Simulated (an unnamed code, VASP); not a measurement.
## Two plane-wave programs on W

INCAR

```
SYSTEM = W
ALGO = Normal
EDIFF = 1E-6
ENCUT = 520
GGA = CA
ISIF = 2
ISMEAR = -1
LASPH = .TRUE.
LCHARG = .FALSE.
LREAL = .FALSE.
LWAVE = .FALSE.
NBANDS = 21
NELM = 60
PREC = Accurate
SIGMA = 0.1
```

KPOINTS

```
k-points
0
G
  15 15 8
  0 0 0
```

File POSCAR:

```
W
1.0
   -1.9511490562      1.9513332064      1.3757173917
    1.9513332064     -1.9511490562      1.3757173917
    3.2792709151      3.2792709151     -1.3753801202
W
2
Direct
    0.0000223358      0.9999776642      0.0000000000
    0.7499776642      0.2500223358      0.5000000000
```

Input for the unnamed code:

```yaml
crystal:
  lattice:
    - [-1.9511490562, 1.9513332064, 1.3757173917]
    - [1.9513332064, -1.9511490562, 1.3757173917]
    - [3.2792709151, 3.2792709151, -1.3753801202]
  atoms:
    - { symbol: W, position: [2.23358e-05, 0.9999776642, 0.0] }
    - { symbol: W, position: [0.7499776642, 0.2500223358, 0.5] }
hamiltonian:
  xc: lda
  pseudopotentials:
    kind: paw
    paw:
      W: "pseudopotentials/W.paw"
basis:
  ecutwfc: 420
  fft_grid_basis: typed
kpoints:
  mp_grid: { grid: [15, 15, 8], shift: [0, 0, 0] }
magnetization:
  spin_polarized: false
scf:
  occupations: { method: fermi_dirac, width: 0.1 }
  lower_state_search: "off"
output:
  stress: true
```

Alike in both runs: task single point; functional LDA; k mesh 15 × 15 × 8; occupations fermi-dirac, width 0.1 eV; no spin polarisation.

```csv
,VASP,unnamed code
version,VASP 6.6.1,unnamed code
potentials or method,"VASP PAW LDA potentials, release 64 (W_sv)","plane waves (420 eV) with PAW, scalar-relativistic"
plane-wave cutoff (eV),520,420
valence electrons in the cell,28,28
```

VASP gave:

* pressure (GPa): -27.2
* traceless stress, the component that is largest in VASP (GPa): -1.56

What did the unnamed code give for the same quantities?

Pressure (GPa): -28.4; traceless stress, the component that is largest in VASP (GPa): -1.66.

The unnamed code warns that its potentials were made for another functional, while VASP's fit it. LDA's correlation is that of Perdew and Zunger in VASP and of Perdew and Wang (1992) in the unnamed code.

Neither program's run includes spin-orbit coupling.
